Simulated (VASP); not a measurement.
# Ca2P: single point with PBE

The system is Ca2P.

```
CELL_PARAMETERS angstrom
7.32806 0.21737 0.00347
-3.46232 6.02199 0.00067
-0.00343 -0.00390 8.00522
ATOMIC_POSITIONS crystal
Ca 0.50068 0.53399 0.99985
Ca 0.50093 0.53437 0.49978
Ca 0.00060 0.44973 0.99986
Ca 0.00078 0.44957 0.50025
Ca 0.49960 0.03371 0.00025
Ca 0.49931 0.03370 0.49989
Ca 0.99712 0.88252 0.24994
Ca 0.99865 0.88427 0.75014
P 0.30859 0.70363 0.25009
P 0.30870 0.70377 0.75008
P 0.69291 0.39589 0.25004
P 0.69213 0.39484 0.74983
```

```json
{
  "Program": "VASP 6.6.1",
  "Task": "single point",
  "Functional": "PBE",
  "Potentials or basis": "VASP PAW PBE potentials, release 64 (Ca_sv, P)",
  "Cutoff": "520 eV",
  "k mesh": "3 × 3 × 2",
  "Occupations": "gaussian, width 0.1 eV",
  "Spin": "no spin polarisation"
}
```

```
Pressure               : 0.1 GPa
Largest force          : 0.036 eV/Å
Band gap on the k mesh : 0.20 eV
```

Forces in eV/Å, atoms in the order of the input:
```
Ca  -0.010  0.003 -0.001
Ca  -0.009  0.001  0.008
Ca  -0.002 -0.008  0.000
Ca  -0.008 -0.009 -0.003
Ca   0.003  0.005 -0.001
Ca   0.004  0.009  0.001
Ca   0.015  0.033  0.003
Ca   0.007  0.011 -0.004
P   -0.008 -0.019 -0.006
P   -0.010 -0.015 -0.001
P    0.008 -0.014 -0.005
P    0.011  0.002  0.007
```

Levels at points of the mesh, in eV from the valence-band top:
```tsv
k point	band 48	band 49	band 50	band 51	band 52	band 53
(0.00, 0.00, 0.00)	-1.36	-0.55	-0.16	0.54	0.60	0.77
(0.00, 0.00, 0.50)	-1.52	-1.15	-1.14	1.04	1.05	1.13
```

It took 4.3 min on 1 thread of Intel(R) Xeon(R) Platinum 8559C (Emerald Rapids) (shared host), peak memory 0.52 GiB.

Caveat: an odd mesh through Γ misses points on the zone boundary, where band edges can lie.
